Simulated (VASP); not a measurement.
Wanted: the native input for a VASP 6.6.1 run.

```
Task                   : relaxation of cell and atoms
Functional             : BLYP
Dispersion             : D4
Potentials or basis    : VASP PAW PBE potentials, release 64 (Hg, S)
Cutoff                 : 500 eV
k mesh                 : 8 × 8 × 8
Occupations            : fermi-dirac, width 0.05 eV
Spin                   : no spin polarisation
Dipole correction      : no
Further INCAR settings : ALGO = Normal; EDIFF = 1e-07; IBRION = 2; EDIFFG = -0.01; NSW = 80; ISIF = 3
```

The structure of HgS (Metacinnabar) lies in POSCAR:

```
HgS
1.0
    0.0000000000      2.9258500000      2.9258500000
    2.9258500000      0.0000000000      2.9258500000
    2.9258500000      2.9258500000      0.0000000000
Hg S
1 1
Direct
    0.0000000000      0.0000000000      0.0000000000
    0.7500000000      0.7500000000      0.7500000000
```

The input as run:

INCAR

```
  PREC = Accurate
  ENCUT = 500
  EDIFF = 1E-7
  ISMEAR = -1
  SIGMA = 0.05
  LREAL = False
  LASPH = True
  NELM = 120
  ALGO = Normal
  ISIF = 3
  LWAVE = False
  LCHARG = False
  GGA = B5
  ALDAX = 1.0
  AGGAX = 1.0
  AGGAC = 1.0
  ALDAC = 0.0
  IVDW = 13
  VDW_S6 = 1.0
  VDW_S8 = 2.34076671
  VDW_A1 = 0.44488865
  VDW_A2 = 4.0933009
  IBRION = 2
  NSW = 80
  EDIFFG = -0.01
  GGA_COMPAT = False
  NELMIN = 4
```

KPOINTS

```
regular mesh
0
Gamma
  8 8 8
```

Potentials or basis: VASP PAW PBE potentials, release 64 (Hg, S).

Command:

```console
$ cat potpaw_PBE.64/Hg/POTCAR potpaw_PBE.64/S/POTCAR > POTCAR
$ mpirun -np 1 vasp_std > vasp.out
```

Results of the run:

| Property | Result |
| --- | --- |
| Relaxed volume | 26.90 Å³/atom |
| Relaxed cell | a = 4.237 Å, b = 4.237 Å, c = 4.237 Å, α = 60.00°, β = 60.00°, γ = 60.00° |
| Space group after relaxing (to 0.05 Å) | F-43m (No. 216) |
| Energy gained by relaxing | 23.8 meV/atom |
| Ionic steps | 3 |
| Pressure after relaxing | 0.0 GPa |
| Band gap on the k mesh | zero (filled and empty bands touch) |
| Dispersion energy per atom | -0.576 eV |

Caveat: the PAW data sets were made with another functional, which shifts forces and pressure a little; spin-orbit coupling is left out, which moves the levels of the heavy elements; pairwise dispersion overbinds metals, which lowers pressure and volume.

Run time: 47 s on 1 thread of Intel(R) Xeon(R) Platinum 8488C (Sapphire Rapids), on a shared host, peak memory 0.18 GiB.
